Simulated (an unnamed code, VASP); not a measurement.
## CoSi: VASP beside the unnamed code

```
CELL_PARAMETERS angstrom
4.43085 0.00000 0.00000
0.00000 4.43085 0.00000
0.00000 0.00000 4.43085
ATOMIC_POSITIONS crystal
Co 0.14502 0.14502 0.14502
Co 0.35498 0.85498 0.64502
Co 0.64502 0.35498 0.85498
Co 0.85498 0.64502 0.35498
Si 0.84316 0.84316 0.84316
Si 0.65684 0.15684 0.34316
Si 0.34316 0.65684 0.15684
Si 0.15684 0.34316 0.65684
```

Alike in both runs: task relaxation of cell and atoms; functional LDA; k mesh 8 × 8 × 8; occupations gaussian, width 0.1 eV; no spin polarisation.

|  | VASP | unnamed code |
| --- | --- | --- |
| version | VASP 6.6.1 | unnamed code |
| potentials or method | VASP PAW LDA potentials, release 64 (Co, Si) | scalar-relativistic, plane waves, PAW |
| plane-wave cutoff (eV) | 600 | 420 |
| valence electrons in the cell | 52 | 84 |

VASP gave:

```
gap on the k mesh at the Fermi level, each at its own relaxed structure (eV)  : none
relaxed volume (Å³/atom)                                                      : 10.30
relaxed length of the cell vector where the two differ most in proportion (Å) : 4.352
```

**Question.** What did the unnamed code give for the same quantities?

**Answer.** gap on the k mesh at the Fermi level, each at its own relaxed structure (eV): none; relaxed volume (Å³/atom): 10.29; relaxed length of the cell vector where the two differ most in proportion (Å): 4.350.

LDA's correlation is that of Perdew and Zunger in VASP and of Perdew and Wang (1992) in the unnamed code. A gap of «none» marks a metal or a gap that the smearing closes. VASP's potentials hold 52 valence electrons a cell and the unnamed code's 84, so a difference there can come from the potentials and not from the codes.

Time and hardware:

- unnamed code: 197 s of wall time on 2 threads of an AMD EPYC (Zen 3), started by `dft run input.yaml --threads 2 --pin off --max-ram 5120MiB --backend cpu --events-out ev --progress --plain --runs-dir out`.

Each run was timed once on a host shared with other jobs, which can slow it. The unnamed code's time covers its whole relaxation, of 7 steps. The unnamed code was a development build.
